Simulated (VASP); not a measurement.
# Li (R-3m) in VASP: further runs

Runs on Li. Level: PBEsol. Tasks: electric field gradients.

Program: VASP 6.6.1. These are calculated values, not measurements. Logs are shortened: lines on timing, memory, paths and dates and some standing lists are left out, and cuts for length are marked.

**1. The cell of the first run**

The structure is trigonal, space group R-3m (No. 166). Conventional cell: a = 3.038 Å, b = 3.038 Å, c = 22.300 Å, α = 90.00°, β = 90.00°, γ = 120.00°. Li (site symmetry -3m) has 12 Li at 3.04 Å within 4.0 Å. Li (site symmetry 3m) has 12 Li at 3.03 to 3.04 Å within 4.0 Å.

**2. Electric field gradients, PBEsol (19.80 Å³/atom)**

File INCAR:

```
SYSTEM = Li
ALGO = Normal ; EDIFF = 1E-8
ENCUT = 520 ; GGA = PS
ISIF = 2 ; ISMEAR = -1
LASPH = .TRUE. ; LCHARG = .FALSE.
LEFG = .TRUE. ; LREAL = .FALSE.
LWAVE = .FALSE. ; NBANDS = 12
NELM = 80 ; PREC = Accurate
SIGMA = 0.05
```

File KPOINTS:

```
k-points
0
G
  12 12 12
  0 0 0
```

File POSCAR:

```
Li
1.0
    1.5188472484      0.8769068677      7.4333932688
   -1.5188472484      0.8769068677      7.4333932688
    0.0000000000     -1.7538137355      7.4333932688
Li
3
Direct
    0.0000000000      0.0000000000      0.0000000000
    0.2220000000      0.2220000000      0.2220000000
    0.7780000000      0.7780000000      0.7780000000
```

Potentials or basis: VASP PAW PBE potentials, release 64 (Li_sv).

Launch:

```bash
$ cat potpaw_PBE.64/Li_sv/POTCAR > POTCAR
$ mpirun -np 1 vasp_std > vasp.out
```

OUTCAR:

```text
SYSTEM = Li
   EDIFF = 1E-8
   ENCUT = 520
   GGA = PS
   ISIF = 2
   ISMEAR = -1
   LASPH = .TRUE.
   LREAL = .FALSE.
   NELM = 80
   PREC = Accurate

 ion  position               nearest neighbor table
   1  0.000  0.000  0.000-
   2  0.222  0.222  0.222-
   3  0.778  0.778  0.778-

  LATTYP: Found a trigonal (rhomboedric) cell.
 ALAT       =     7.6374863736
 COS(alpha) =     0.9209034946

  Lattice vectors:

 A1 = (   1.5188472484,   0.8769068677,   7.4333932688)
 A2 = (  -1.5188472484,   0.8769068677,   7.4333932688)
 A3 = (   0.0000000000,  -1.7538137355,   7.4333932688)

Analysis of symmetry for initial positions (statically):
=====================================================================
 Subroutine PRICEL returns:
 Original cell was already a primitive cell.

 Routine SETGRP: Setting up the symmetry group for a
 trigonal (rhombohedral) supercell.

 Subroutine GETGRP returns: Found 12 space group operations
 (whereof 12 operations were pure point group operations)
 out of a pool of 12 trial point group operations.

The static configuration has the point symmetry D_3d.

Analysis of symmetry for dynamics (positions and initial velocities):
=====================================================================
 Subroutine PRICEL returns:
 Original cell was already a primitive cell.

 Routine SETGRP: Setting up the symmetry group for a
 trigonal (rhombohedral) supercell.

 Subroutine GETGRP returns: Found 12 space group operations
 (whereof 12 operations were pure point group operations)
 out of a pool of 12 trial point group operations.

The dynamic configuration has the point symmetry D_3d.

 Subroutine INISYM returns: Found 12 space group operations
 (whereof 12 operations are pure point group operations),
 and found     1 'primitive' translations

----------------------------------------------------------------------------------------

                                     Primitive cell

  volume of cell :      59.4027

  direct lattice vectors                    reciprocal lattice vectors
     1.518847248  0.876906868  7.433393269     0.329197028  0.190061993  0.044842688
    -1.518847248  0.876906868  7.433393269    -0.329197028  0.190061993  0.044842688
     0.000000000 -1.753813736  7.433393269     0.000000000 -0.380123985  0.044842688

  length of vectors
     7.637486374  7.637486374  7.637486374     0.382759861  0.382759861  0.382759861

  position of ions in fractional coordinates (direct lattice)
     0.000000000  0.000000000  0.000000000
     0.222000000  0.222000000  0.222000000
     0.778000000  0.778000000  0.778000000

  ion indices of the primitive-cell ions
   primitive index   ion index
                 1           1
                 2           2
                 3           3

----------------------------------------------------------------------------------------

 KPOINTS: k-points

Automatic generation of k-mesh.
 Grid dimensions read from file:
 generate k-points for:   12   12   12

 Generating k-lattice:

  Cartesian coordinates                     Fractional coordinates (reciprocal lattice)
     0.027433086  0.015838499  0.003736891     0.083333333 -0.000000000  0.000000000
    -0.027433086  0.015838499  0.003736891    -0.000000000  0.083333333  0.000000000
     0.000000000 -0.031676999  0.003736891     0.000000000  0.000000000  0.083333333

  Length of vectors
     0.031896655  0.031896655  0.031896655

  Shift w.r.t. Gamma in fractional coordinates (k-lattice)
     0.000000000  0.000000000  0.000000000
[... 39 lines left out ...]
   NGX,Y,Z   is equivalent  to a cutoff of  13.06, 13.06, 13.06 a.u.
   NGXF,Y,Z  is equivalent  to a cutoff of  26.12, 26.12, 26.12 a.u.
 SYSTEM =  Li
   PREC   = accura    normal or accurate (medium, high low for compatibility)
   ISTART =      0    job   : 0-new  1-cont  2-samecut
   ICHARG =      2    charge: 1-file 2-atom 10-const
   ISPIN  =      1    spin polarized calculation?
   LNONCOLLINEAR =      F non collinear calculations
   LSORBIT =      F    spin-orbit coupling
   LASPH  =      T    aspherical Exc in radial PAW
   ENCUT  =  520.0 eV  38.22 Ry    6.18 a.u.  14.20 14.20 14.20*2*pi/ulx,y,z
   NELM   =     80;   NELMIN=  2; NELMDL= -5     # of ELM steps
   EDIFF  = 0.1E-07   stopping-criterion for ELM
   LREAL  =      F    real-space projection
   EDIFFG = 0.1E-06   stopping-criterion for IOM
   NSW    =      0    number of steps for IOM
   IBRION =     -1    ionic relax: 0-MD 1-quasi-New 2-CG
   NFREE  =      0    steps in history (QN), initial steepest desc. (CG)
   ISIF   =      2    stress and relaxation
   ISYM   =      2    0-nonsym 1-usesym 2-fastsym
   POTIM  = 0.5000    time-step for ionic-motion
   TEBEG  =    0.0;   TEEND  =   0.0 temperature during run
   PSTRESS=    0.0 pullay stress
   NELECT =       9.0000    total number of electrons
   NUPDOWN=      -1.0000    fix difference up-down
   EMIN   =  10.00;   EMAX   =-10.00  energy-range for DOS
   EFERMI =   0.00;   METHOD = LEGACY
   ISMEAR =    -1;   SIGMA  =   0.05  broadening in eV -4-tet -1-fermi 0-gaus
   EFERMI_NEDOS =   21; number of points for ismear=-14 and -15
   IALGO  =     38    algorithm
   IMIX   =      4    mixing-type and parameters
     AMIX     =   0.40;   BMIX     =  1.00
     AMIX_MAG =   1.60;   BMIX_MAG =  1.00
  volume/ion in A,a.u.               =      19.80       133.62
  Fermi-wavevector in a.u.,A,eV,Ry     =   0.872744  1.649248 10.363321  0.761683
  Thomas-Fermi vector in A             =   1.992037
   LORBIT       =      0    0 simple, 1 ext, 2 COOP (PROOUT), +10 PAW based schemes
   GGA     = PS    functional components
   LHFCALC =     F    Hartree Fock is set to
   AEXX    =    0.0000 exact exchange contribution
   IVDW    =     0    specifies the selected vdW correction
   LEPSILON=     F    determine dielectric tensor
   LRPA    =     F    only Hartree local field effects (RPA)
 non-spin polarized calculation
  energy-cutoff  :      520.00
  volume of cell :       59.40
 maximum number of plane-waves:      1624
 NGX is ok and might be reduce to    60

 number of electron       9.0000005 magnetization

 Free energy of the ion-electron system (eV)
  ---------------------------------------------------
  ext. energy  EPLUGINS =         0.00000000
  ---------------------------------------------------
  free energy    TOTEN  =        -5.90989434 eV

  energy without entropy =       -5.89896757  energy(sigma->0) =       -5.90443095

 E-fermi :   0.6701     XC(G=0):  -7.0750

 val. band max:        0.6672250510   @ k =   0.4167   0.4167   0.3333
 cond. band min:       0.6703930099   @ k =   0.5000   0.5000   0.5000
 fundamental gap:      0.0031679589
 Fermi energy:         0.6701052274

 k-point     1 :       0.0000    0.0000    0.0000
  band No.  band energies     occupation
      1     -45.1820      2.00000
      2     -45.1665      2.00000
      3     -45.1610      2.00000
      4      -2.8927      2.00000
      5      -0.9181      2.00000
      6      -0.9178      2.00000
      7       6.4888      0.00000
      8       6.5160      0.00000
      9      13.7196      0.00000
     10      13.7196      0.00000
     11      13.8655      0.00000
     12      13.8655      0.00000
[... 331 lines left out ...]
 k-point    24 :      -0.4167    0.1667    0.0000
  band No.  band energies     occupation
      1     -45.1624      2.00000
      2     -45.1528      2.00000
      3     -45.1505      2.00000
      4       1.0551      0.00090
      5       1.8830      0.00000
      6       2.1716      0.00000
      7       4.4104      0.00000
      8       4.6699      0.00000
      9       5.2700      0.00000
     10       7.1986      0.00000
     11       7.7782      0.00000
     12       9.4805      0.00000

 [... further k-points ...]

------------------------ aborting loop because EDIFF is reached ----------------------------------------

  FORCE on cell =-STRESS in cart. coord.  units (eV):
  Direction    XX          YY          ZZ          XY          YZ          ZX
  --------------------------------------------------------------------------------------
  -------------------------------------------------------------------------------------
  Total        0.1094021      0.1094021     -0.0082595      0.0000000      0.0000000     -0.0000000
  in kB        2.9507368      2.9507368     -0.2227708      0.0000000      0.0000000     -0.0000000
  external PRESSURE =       1.8929009 kB  Pullay stress =       0.0000000 kB

 VOLUME and BASIS-vectors are now :
 -----------------------------------------------------------------------------
  energy-cutoff  :      520.00
  volume of cell :       59.40
      direct lattice vectors                 reciprocal lattice vectors
     1.518847248  0.876906868  7.433393269     0.329197028  0.190061993  0.044842688
    -1.518847248  0.876906868  7.433393269    -0.329197028  0.190061993  0.044842688
     0.000000000 -1.753813736  7.433393269     0.000000000 -0.380123985  0.044842688

 POSITION                                       TOTAL-FORCE (eV/Angst)
 -----------------------------------------------------------------------------------
      0.00000      0.00000      0.00000         0.000000      0.000000     -0.000000
      0.00000     -0.00000      4.95064         0.000000     -0.000000      0.010360
      0.00000     -0.00000     17.34954         0.000000      0.000000     -0.010360
 -----------------------------------------------------------------------------------
    total drift:                               -0.000000     -0.000000      0.000000

  FREE ENERGIE OF THE ION-ELECTRON SYSTEM (eV)
  ---------------------------------------------------
  free  energy   TOTEN  =        -5.9098943385 eV

  energy  without entropy=       -5.8989675688  energy(sigma->0) =       -5.90443095

 Electric field gradients (V/A^2)
---------------------------------------------------------------------
 ion       V_xx      V_yy      V_zz      V_xy      V_xz      V_yz
---------------------------------------------------------------------
   1      -0.033    -0.033     0.067    -0.000    -0.000     0.000
   2      -0.045    -0.045     0.090    -0.000     0.000     0.000
   3      -0.045    -0.045     0.090    -0.000     0.000     0.000
---------------------------------------------------------------------

 Electric field gradients after diagonalization (V/A^2)
 (convention: |V_zz| > |V_xx| > |V_yy|)
----------------------------------------------------------------------
 ion       V_xx      V_yy      V_zz     asymmetry (V_yy - V_xx)/ V_zz
----------------------------------------------------------------------
   1      -0.033    -0.033     0.067       0.000
   2      -0.045    -0.045     0.090       0.000
   3      -0.045    -0.045     0.090       0.000
----------------------------------------------------------------------

           NMR quadrupolar parameters

 Cq : quadrupolar parameter    Cq=e*Q*V_zz/h
 eta: asymmetry parameters     (V_yy - V_xx)/ V_zz
 Q  : nuclear electric quadrupole moment in mb (millibarn)
----------------------------------------------------------------------
 ion       Cq(MHz)       eta       Q (mb)
----------------------------------------------------------------------
   1       0.000       0.000       1.000
   2       0.000       0.000       1.000
   3       0.000       0.000       1.000
----------------------------------------------------------------------
```

It took 20 min on 1 thread of Oxide Virtual Turin-like, shared host; peak memory 0.46 GiB.

Results:

```yaml
Free_energy: -5.9099 eV
Largest_force: 0.010 eV/Å
Band_gap_on_the_k_mesh: zero (an odd number of electrons rules out a gap without spin polarisation)
Largest_electric_field_gradient_by_atom: Li +0.07, +0.09 (each value once) V/Å²
```

Forces in eV/Å, atoms in the order of the input:
```
Li   0.000  0.000  0.000
Li   0.000  0.000  0.010
Li   0.000  0.000 -0.010
```

Caveat: the cutoff is under 1.25 times the usual one of these potentials, so pressure, stress and relaxed cells hold a basis-set (Pulay) error; without QUAD_EFG the Cq values of the log hold for a quadrupole moment of 1 mb, not for the nuclei; the PAW data sets were made with another functional, which shifts forces and pressure a little.

**3. Electric field gradients, PBEsol (20.64 Å³/atom)**

This run uses another cell than the first one, of 20.64 Å³/atom.

File INCAR:

```
SYSTEM = Li
PREC = Accurate
ENCUT = 520
EDIFF = 1E-8
ISMEAR = -1
SIGMA = 0.05
LREAL = .False.
LASPH = .True.
NELM = 60
ALGO = Normal
ISIF = 2
LWAVE = .False.
LCHARG = .False.
GGA = PS
LEFG = .True.
NBANDS = 12
```

File KPOINTS:

```
Automatic mesh
0
Gamma
  12 12 12
  0 0 0
```

File POSCAR:

```
Li
1.0
    1.5400926188      0.8891728880      7.5373702775
   -1.5400926188      0.8891728880      7.5373702775
    0.0000000000     -1.7783457762      7.5373702775
Li
3
Direct
    0.0000000000      0.0000000000      0.0000000000
    0.2220000000      0.2220000000      0.2220000000
    0.7780000000      0.7780000000      0.7780000000
```

Potentials or basis: VASP PAW PBE potentials, release 64 (Li_sv).

Launch:

```bash
$ cat potpaw_PBE.64/Li_sv/POTCAR > POTCAR
$ mpirun -np 1 vasp_std > vasp.out
```

OUTCAR:

```text
SYSTEM = Li
   PREC = Accurate
   ENCUT = 520
   EDIFF = 1E-8
   ISMEAR = -1
   LREAL = .False.
   LASPH = .True.
   NELM = 60
   ISIF = 2
   GGA = PS

 ion  position               nearest neighbor table
   1  0.000  0.000  0.000-
   2  0.222  0.222  0.222-
   3  0.778  0.778  0.778-

  LATTYP: Found a trigonal (rhomboedric) cell.
 ALAT       =     7.7443182011
 COS(alpha) =     0.9209034946

  Lattice vectors:

 A1 = (   1.5400926188,   0.8891728880,   7.5373702775)
 A2 = (  -1.5400926188,   0.8891728880,   7.5373702775)
 A3 = (   0.0000000000,  -1.7783457762,   7.5373702775)

Analysis of symmetry for initial positions (statically):
=====================================================================
 Subroutine PRICEL returns:
 Original cell was already a primitive cell.

 Routine SETGRP: Setting up the symmetry group for a
 trigonal (rhombohedral) supercell.

 Subroutine GETGRP returns: Found 12 space group operations
[... 554 lines left out ...]

 POSITION                                       TOTAL-FORCE (eV/Angst)
 -----------------------------------------------------------------------------------
      0.00000      0.00000      0.00000         0.000000      0.000000     -0.000000
      0.00000     -0.00000      5.01989         0.000000     -0.000000      0.009589
      0.00000     -0.00000     17.59222         0.000000      0.000000     -0.009589
 -----------------------------------------------------------------------------------
    total drift:                               -0.000000     -0.000000      0.000000

  FREE ENERGIE OF THE ION-ELECTRON SYSTEM (eV)
  ---------------------------------------------------
  free  energy   TOTEN  =        -5.9105553902 eV

  energy  without entropy=       -5.8993955871  energy(sigma->0) =       -5.90497549

 Electric field gradients (V/A^2)
---------------------------------------------------------------------
 ion       V_xx      V_yy      V_zz      V_xy      V_xz      V_yz
---------------------------------------------------------------------
   1      -0.036    -0.036     0.071    -0.000    -0.000     0.000
   2      -0.044    -0.044     0.088     0.000    -0.000     0.000
   3      -0.044    -0.044     0.088    -0.000    -0.000     0.000
---------------------------------------------------------------------

 Electric field gradients after diagonalization (V/A^2)
 (convention: |V_zz| > |V_xx| > |V_yy|)
----------------------------------------------------------------------
 ion       V_xx      V_yy      V_zz     asymmetry (V_yy - V_xx)/ V_zz
----------------------------------------------------------------------
   1      -0.036    -0.036     0.071       0.000
   2      -0.044    -0.044     0.088       0.000
   3      -0.044    -0.044     0.088       0.000
----------------------------------------------------------------------

           NMR quadrupolar parameters

 Cq : quadrupolar parameter    Cq=e*Q*V_zz/h
 eta: asymmetry parameters     (V_yy - V_xx)/ V_zz
 Q  : nuclear electric quadrupole moment in mb (millibarn)
----------------------------------------------------------------------
 ion       Cq(MHz)       eta       Q (mb)
----------------------------------------------------------------------
   1       0.000       0.000       1.000
   2       0.000       0.000       1.000
   3       0.000       0.000       1.000
----------------------------------------------------------------------
```

It took 16 min on 1 thread of Oxide Virtual Turin-like, shared host; peak memory 0.47 GiB.

Results:

- Free energy: -5.9106 eV
- Largest force: 0.010 eV/Å
- Band gap on the k mesh: zero (an odd number of electrons rules out a gap without spin polarisation)
- Largest electric field gradient by atom: Li +0.07, +0.09 (each value once) V/Å²

Forces in eV/Å, atoms in the order of the input:
```
Li   0.000  0.000  0.000
Li   0.000  0.000  0.010
Li   0.000  0.000 -0.010
```

Caveat: the cutoff is under 1.25 times the usual one of these potentials, so pressure, stress and relaxed cells hold a basis-set (Pulay) error; without QUAD_EFG the Cq values of the log hold for a quadrupole moment of 1 mb, not for the nuclei; the PAW data sets were made with another functional, which shifts forces and pressure a little.
